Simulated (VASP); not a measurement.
# NaTa4F (F-43m) in VASP: further runs

The runs below take NaTa4F through single point, relaxation of cell and atoms, with PBE.

All numbers are computed with VASP 6.6.1; they aren't measurements. Logs are shortened: lines on timing, memory, paths and dates and some standing lists are left out, and cuts for length are marked.

## (1) The cell of the first run

It takes space group F-43m (No. 216, cubic). The conventional cell has a = 7.916 Å, b = 7.916 Å, c = 7.916 Å, α = 90.00°, β = 90.00°, γ = 90.00°. Within 4.3 Å of Na (site symmetry -43m) lie 12 Ta at 3.27 Å and 4 F at 3.43 Å. Within 3.6 Å of Ta (site symmetry 3m) lie 6 Ta at 2.72 to 2.88 Å and 3 Na at 3.27 Å and 3 F at 3.29 Å. Within 4.3 Å of F (site symmetry -43m) lie 12 Ta at 3.29 Å and 4 Na at 3.43 Å.

The cell was generated, and may not be a known phase.

## (2) Single point, PBE

Input file INCAR:

```
PREC = Accurate
ENCUT = 520
EDIFF = 1E-6
ISMEAR = 0
SIGMA = 0.1
LREAL = False
LASPH = True
NELM = 100
ALGO = Normal
ISIF = 2
LWAVE = False
LCHARG = False
GGA = PE
NBANDS = 38
```

Input file KPOINTS:

```
regular mesh
0
Gamma
  8 8 8
```

Input file POSCAR:

```
NaTa4F
1.0
    0.0000000000      3.9581971932      3.9581971932
    3.9581971932      0.0000000000      3.9581971932
    3.9581971932      3.9581971932      0.0000000000
Na Ta F
1 4 1
Direct
    0.0000000000      0.0000000000      0.0000000000
    0.6285578475      0.6285578475      0.1143264576
    0.6285578475      0.1143264576      0.6285578475
    0.1143264576      0.6285578475      0.6285578475
    0.6285578475      0.6285578475      0.6285578475
    0.2500000000      0.2500000000      0.2500000000
```

Potentials or basis: VASP PAW PBE potentials, release 64 (Na_pv, Ta_pv, F).

Launch:

```bash
> cat potpaw_PBE.64/Na_pv/POTCAR potpaw_PBE.64/Ta_pv/POTCAR potpaw_PBE.64/F/POTCAR > POTCAR
> mpirun -np 1 vasp_std > vasp.out
```

OUTCAR:

```text
PREC = Accurate
   ENCUT = 520
   EDIFF = 1E-6
   ISMEAR = 0
   LREAL = False
   LASPH = True
   NELM = 100
   ISIF = 2
   GGA = PE

 ion  position               nearest neighbor table
   1  0.000  0.000  0.000-
   2  0.629  0.629  0.114-   3 2.72   4 2.72   5 2.72   5 2.88   3 2.88   4 2.88
   3  0.629  0.114  0.629-   2 2.72   4 2.72   5 2.72   2 2.88   5 2.88   4 2.88
   4  0.114  0.629  0.629-   2 2.72   3 2.72   5 2.72   5 2.88   2 2.88   3 2.88
   5  0.629  0.629  0.629-   2 2.72   3 2.72   4 2.72   2 2.88   3 2.88   4 2.88
   6  0.250  0.250  0.250-

  LATTYP: Found a face centered cubic cell.
 ALAT       =     7.9163943864

  Lattice vectors:

 A1 = (   0.0000000000,   3.9581971932,   3.9581971932)
 A2 = (   3.9581971932,   0.0000000000,   3.9581971932)
 A3 = (   3.9581971932,   3.9581971932,   0.0000000000)

Analysis of symmetry for initial positions (statically):
=====================================================================
 Subroutine PRICEL returns:
 Original cell was already a primitive cell.

 Routine SETGRP: Setting up the symmetry group for a
 face centered cubic supercell.

 Subroutine GETGRP returns: Found 24 space group operations
 (whereof 24 operations were pure point group operations)
 out of a pool of 48 trial point group operations.

The static configuration has the point symmetry T_d .

Analysis of symmetry for dynamics (positions and initial velocities):
=====================================================================
 Subroutine PRICEL returns:
 Original cell was already a primitive cell.

 Routine SETGRP: Setting up the symmetry group for a
 face centered cubic supercell.

 Subroutine GETGRP returns: Found 24 space group operations
 (whereof 24 operations were pure point group operations)
 out of a pool of 48 trial point group operations.

The dynamic configuration has the point symmetry T_d .

 Subroutine INISYM returns: Found 24 space group operations
 (whereof 24 operations are pure point group operations),
 and found     1 'primitive' translations

----------------------------------------------------------------------------------------

                                     Primitive cell

  volume of cell :     124.0287

  direct lattice vectors                    reciprocal lattice vectors
     0.000000000  3.958197193  3.958197193    -0.126320134  0.126320134  0.126320134
     3.958197193  0.000000000  3.958197193     0.126320134 -0.126320134  0.126320134
     3.958197193  3.958197193  0.000000000     0.126320134  0.126320134 -0.126320134

  length of vectors
     5.597736153  5.597736153  5.597736153     0.218792890  0.218792890  0.218792890

  position of ions in fractional coordinates (direct lattice)
     0.000000000  0.000000000  0.000000000
     0.628557847  0.628557847  0.114326458
     0.628557847  0.114326458  0.628557847
     0.114326458  0.628557847  0.628557847
     0.628557847  0.628557847  0.628557847
     0.250000000  0.250000000  0.250000000

  ion indices of the primitive-cell ions
   primitive index   ion index
                 1           1
                 2           2
                 3           3
                 4           4
                 5           5
                 6           6

----------------------------------------------------------------------------------------

 KPOINTS: regular mesh

Automatic generation of k-mesh.
 Grid dimensions read from file:
 generate k-points for:    8    8    8

 Generating k-lattice:

  Cartesian coordinates                     Fractional coordinates (reciprocal lattice)
    -0.015790017  0.015790017  0.015790017     0.125000000  0.000000000  0.000000000
     0.015790017 -0.015790017  0.015790017     0.000000000  0.125000000  0.000000000
     0.015790017  0.015790017 -0.015790017     0.000000000  0.000000000  0.125000000

  Length of vectors
     0.027349111  0.027349111  0.027349111

  Shift w.r.t. Gamma in fractional coordinates (k-lattice)
     0.000000000  0.000000000  0.000000000

 Subroutine IBZKPT returns following result:
 ===========================================

 Found     29 irreducible k-points:

 Following reciprocal coordinates:
            Coordinates               Weight
  0.000000  0.000000  0.000000      1.000000
  0.125000  0.000000  0.000000      8.000000
  0.250000  0.000000  0.000000      8.000000
  0.375000  0.000000  0.000000      8.000000
  0.500000  0.000000  0.000000      4.000000
  0.125000  0.125000  0.000000      6.000000
[... 16 lines left out ...]
  0.500000  0.250000  0.125000     48.000000
 -0.375000  0.250000  0.125000     24.000000
 [... further k-points ...]
   k-points           NKPTS =     29   k-points in BZ     NKDIM =     29   number of bands    NBANDS=     38
   number of dos      NEDOS =    301   number of ions     NIONS =      6
   total plane-waves  NPLWV =  74088
   dimension x,y,z NGX =    42 NGY =   42 NGZ =   42
   dimension x,y,z NGXF=    84 NGYF=   84 NGZF=   84
   ions per type =               1   4   1
   NGX,Y,Z   is equivalent  to a cutoff of  12.47, 12.47, 12.47 a.u.
   NGXF,Y,Z  is equivalent  to a cutoff of  24.95, 24.95, 24.95 a.u.
 SYSTEM =  unknown system
   PREC   = accura    normal or accurate (medium, high low for compatibility)
   ISTART =      0    job   : 0-new  1-cont  2-samecut
   ICHARG =      2    charge: 1-file 2-atom 10-const
   ISPIN  =      1    spin polarized calculation?
   LNONCOLLINEAR =      F non collinear calculations
   LSORBIT =      F    spin-orbit coupling
   LASPH  =      T    aspherical Exc in radial PAW
   ENCUT  =  520.0 eV  38.22 Ry    6.18 a.u.  10.41 10.41 10.41*2*pi/ulx,y,z
   NELM   =    100;   NELMIN=  2; NELMDL= -5     # of ELM steps
   EDIFF  = 0.1E-05   stopping-criterion for ELM
   LREAL  =      F    real-space projection
   EDIFFG = 0.1E-04   stopping-criterion for IOM
   NSW    =      0    number of steps for IOM
   IBRION =     -1    ionic relax: 0-MD 1-quasi-New 2-CG
   NFREE  =      0    steps in history (QN), initial steepest desc. (CG)
   ISIF   =      2    stress and relaxation
   ISYM   =      2    0-nonsym 1-usesym 2-fastsym
   POTIM  = 0.5000    time-step for ionic-motion
   TEBEG  =    0.0;   TEEND  =   0.0 temperature during run
   PSTRESS=    0.0 pullay stress
   NELECT =      58.0000    total number of electrons
   NUPDOWN=      -1.0000    fix difference up-down
   EMIN   =  10.00;   EMAX   =-10.00  energy-range for DOS
   EFERMI =   0.00;   METHOD = LEGACY
   ISMEAR =     0;   SIGMA  =   0.10  broadening in eV -4-tet -1-fermi 0-gaus
   EFERMI_NEDOS =   21; number of points for ismear=-14 and -15
   IALGO  =     38    algorithm
   IMIX   =      4    mixing-type and parameters
     AMIX     =   0.40;   BMIX     =  1.00
     AMIX_MAG =   1.60;   BMIX_MAG =  1.00
  volume/ion in A,a.u.               =      20.67       139.50
  Fermi-wavevector in a.u.,A,eV,Ry     =   1.270701  2.401277 21.969072  1.614681
  Thomas-Fermi vector in A             =   2.403674
   LORBIT       =      0    0 simple, 1 ext, 2 COOP (PROOUT), +10 PAW based schemes
   GGA     = PE    functional components
   LHFCALC =     F    Hartree Fock is set to
   AEXX    =    0.0000 exact exchange contribution
   IVDW    =     0    specifies the selected vdW correction
   LEPSILON=     F    determine dielectric tensor
   LRPA    =     F    only Hartree local field effects (RPA)
 non-spin polarized calculation
 Gauss-broadening in eV      SIGMA  =   0.10
  energy-cutoff  :      520.00
  volume of cell :      124.03
 maximum number of plane-waves:      3383
 NGX is ok and might be reduce to    42

 number of electron      58.0000012 magnetization

 Free energy of the ion-electron system (eV)
  ---------------------------------------------------
  ext. energy  EPLUGINS =         0.00000000
  ---------------------------------------------------
  free energy    TOTEN  =       -45.13523379 eV

  energy without entropy =      -45.10276219  energy(sigma->0) =      -45.11899799

 E-fermi :   2.8681     XC(G=0): -10.4957

 val. band max:        2.8467023114   @ k =   0.5000   0.1250   0.0000
 cond. band min:       2.8714665330   @ k =  -0.2500   0.5000   0.2500
 fundamental gap:      0.0247642216
 Fermi energy:         2.8681220528

 k-point     1 :       0.0000    0.0000    0.0000
  band No.  band energies     occupation
      1     -32.1246      2.00000
      2     -31.5974      2.00000
      3     -31.5974      2.00000
      4     -31.5974      2.00000
      5     -31.4350      2.00000
      6     -31.4350      2.00000
[... 30 lines left out ...]
     37       6.5945      0.00000
     38       6.5960      0.00000

 k-point     2 :       0.1250    0.0000    0.0000
  band No.  band energies     occupation
      1     -32.0918      2.00000
      2     -31.5875      2.00000
      3     -31.5827      2.00000
      4     -31.5827      2.00000
      5     -31.4271      2.00000
      6     -31.4271      2.00000
[... 30 lines left out ...]
     37       6.4979      0.00000
     38       6.4979      0.00000

 k-point     3 :       0.2500    0.0000    0.0000
  band No.  band energies     occupation
      1     -32.0093      2.00000
      2     -31.5508      2.00000
      3     -31.5508      2.00000
      4     -31.5499      2.00000
      5     -31.3955      2.00000
      6     -31.3955      2.00000
[... 30 lines left out ...]
     37       6.4727      0.00000
     38       6.4727      0.00000

 k-point     4 :       0.3750    0.0000    0.0000
  band No.  band energies     occupation
      1     -31.9261      2.00000
      2     -31.5275      2.00000
      3     -31.5275      2.00000
      4     -31.4669      2.00000
      5     -31.3301      2.00000
      6     -31.3301      2.00000
[... 30 lines left out ...]
     37       6.4236      0.00000
     38       6.4236      0.00000
[... 703 lines left out ...]
      4     -31.4935      2.00000
      5     -31.4082      2.00000
      6     -31.3375      2.00000
[... 30 lines left out ...]
     37       5.9442      0.00000
     38       6.3965      0.00000

 k-point    23 :       0.5000    0.2500    0.1250
  band No.  band energies     occupation
      1     -31.8449      2.00000
      2     -31.5366      2.00000
      3     -31.4783      2.00000
      4     -31.4548      2.00000
      5     -31.3599      2.00000
      6     -31.2888      2.00000
[... 30 lines left out ...]
     37       5.8250      0.00000
     38       6.1032      0.00000

 k-point    24 :      -0.3750    0.2500    0.1250
  band No.  band energies     occupation
      1     -31.8079      2.00000
      2     -31.5138      2.00000
      3     -31.4550      2.00000
      4     -31.4237      2.00000
      5     -31.3499      2.00000
      6     -31.2892      2.00000
[... 30 lines left out ...]
     37       5.7896      0.00000
     38       5.8973      0.00000

 [... further k-points ...]

------------------------ aborting loop because EDIFF is reached ----------------------------------------

  FORCE on cell =-STRESS in cart. coord.  units (eV):
  Direction    XX          YY          ZZ          XY          YZ          ZX
  --------------------------------------------------------------------------------------
  -------------------------------------------------------------------------------------
  Total       -0.0211627     -0.0211627     -0.0211627      0.0000000     -0.0000000      0.0000000
  in kB       -0.2733748     -0.2733748     -0.2733748      0.0000000     -0.0000000      0.0000000
  external PRESSURE =      -0.2733748 kB  Pullay stress =       0.0000000 kB

 VOLUME and BASIS-vectors are now :
 -----------------------------------------------------------------------------
  energy-cutoff  :      520.00
  volume of cell :      124.03
      direct lattice vectors                 reciprocal lattice vectors
     0.000000000  3.958197193  3.958197193    -0.126320134  0.126320134  0.126320134
     3.958197193  0.000000000  3.958197193     0.126320134 -0.126320134  0.126320134
     3.958197193  3.958197193  0.000000000     0.126320134  0.126320134 -0.126320134

 POSITION                                       TOTAL-FORCE (eV/Angst)
 -----------------------------------------------------------------------------------
      0.00000      0.00000      0.00000        -0.000000      0.000000     -0.000000
      2.94048      2.94048      4.97591         0.000230      0.000230     -0.000230
      2.94048      4.97591      2.94048         0.000230     -0.000230      0.000230
      4.97591      2.94048      2.94048        -0.000230      0.000230      0.000230
      4.97591      4.97591      4.97591        -0.000230     -0.000230     -0.000230
      1.97910      1.97910      1.97910        -0.000000      0.000000     -0.000000
 -----------------------------------------------------------------------------------
    total drift:                               -0.000000     -0.000000     -0.000000

  FREE ENERGIE OF THE ION-ELECTRON SYSTEM (eV)
  ---------------------------------------------------
  free  energy   TOTEN  =       -45.1352337865 eV

  energy  without entropy=      -45.1027621909  energy(sigma->0) =      -45.11899799
```

It took 2.6 min on 1 thread of Intel Xeon Platinum 8559C (Emerald Rapids), shared host; peak memory 0.32 GiB.

What came out:

```yaml
Free_energy: -45.1352 eV
Pressure: 0.0 GPa
Band_gap_on_the_k_mesh: zero (bands 29 and 30 overlap by 0.27 eV)
```

Levels at points of the mesh, in eV from the Fermi level:
```tsv
k point	band 27	band 28	band 29	band 30	band 31	band 32
(0.00, 0.00, 0.00)	-0.96	-0.96	-0.96	3.16	3.16	3.16
(0.50, 0.00, 0.00)	-0.58	-0.11	0.17	0.58	0.58	0.77
(0.50, 0.50, 0.00)	-0.54	-0.04	-0.04	0.14	0.34	0.82
```

Caveat: spin-orbit coupling is left out, which moves the levels of the heavy elements.

## (3) Relaxation of cell and atoms, PBE

Input file INCAR:

```
SYSTEM = NaTa4F
ALGO = Normal
EDIFF = 1E-7
EDIFFG = -0.01
ENCUT = 600
GGA = PE
IBRION = 2
ISIF = 3
ISMEAR = 0
LASPH = .TRUE.
LCHARG = .FALSE.
LREAL = .FALSE.
LWAVE = .FALSE.
NELM = 80
NSW = 100
PREC = Accurate
SIGMA = 0.1
```

Input file KPOINTS:

```
k-points
0
G
  8 8 8
  0 0 0
```

Input file POSCAR:

```
NaTa4F
1.0
    0.0000000000      3.9600021220      3.9600021220
    3.9600021220      0.0000000000      3.9600021220
    3.9600021220      3.9600021220      0.0000000000
Na Ta F
1 4 1
Direct
    0.0000000000      0.0000000000      0.0000000000
    0.6285203583      0.6285203583      0.1144389252
    0.6285203583      0.1144389252      0.6285203583
    0.1144389252      0.6285203583      0.6285203583
    0.6285203583      0.6285203583      0.6285203583
    0.2500000000      0.2500000000      0.2500000000
```

Potentials or basis: VASP PAW PBE potentials, release 64 (Na_pv, Ta_pv, F).

Launch:

```bash
> cat potpaw_PBE.64/Na_pv/POTCAR potpaw_PBE.64/Ta_pv/POTCAR potpaw_PBE.64/F/POTCAR > POTCAR
> mpirun -np 1 vasp_std > vasp.out
```

Run time: 7.6 min. Hardware: 1 thread of Intel Xeon Platinum 8559C (Emerald Rapids), shared host; peak memory 0.42 GiB.

Results (log left out):

```yaml
Free_energy: -45.1375 eV
Relaxed_volume: 20.67 Å³/atom
Relaxed_cell: a = 5.597 Å, b = 5.597 Å, c = 5.597 Å, α = 60.00°, β = 60.00°, γ = 60.00°
Space_group_after_relaxing_to_0.1_Å: F-43m (No. 216)
Energy_gained_by_relaxing: 0.0 meV/atom
Ionic_steps: 3
Pressure_after_relaxing: 0.0 GPa
Band_gap_on_the_k_mesh: zero (bands 29 and 30 overlap by 0.27 eV)
```

Step by step:
| step | energy change (eV) | largest force (eV/Å) | pressure (GPa) | volume (Å³) |
| --- | --- | --- | --- | --- |
| 1 | 0.0000 | 0.0157 | -0.15 | 124.20 |
| 2 | 0.0000 | 0.0109 | 0.12 | 123.86 |
| 3 | -0.0001 | 0.0007 | 0.00 | 124.01 |

Final structure:
```xyz
6
Lattice="0.0000 3.9580 3.9580 3.9580 0.0000 3.9580 3.9580 3.9580 0.0000" Properties=species:S:1:pos:R:3 pbc="T T T"
Na    0.0000    0.0000    0.0000
Ta    2.9404    2.9404    4.9756
Ta    2.9404    4.9756    2.9404
Ta    4.9756    2.9404    2.9404
Ta    4.9756    4.9756    4.9756
F     1.9790    1.9790    1.9790
```

Levels at points of the mesh, in eV from the Fermi level:
```tsv
k point	band 27	band 28	band 29	band 30	band 31	band 32
(0.00, 0.00, 0.00)	-0.96	-0.96	-0.96	3.16	3.16	3.16
(0.50, 0.00, 0.00)	-0.58	-0.11	0.17	0.58	0.58	0.77
(0.50, 0.50, 0.00)	-0.54	-0.04	-0.04	0.14	0.34	0.82
```

Caveat: spin-orbit coupling is left out, which moves the levels of the heavy elements.

The gap in the log of VASP goes by the Fermi energy; the results here count the filled bands.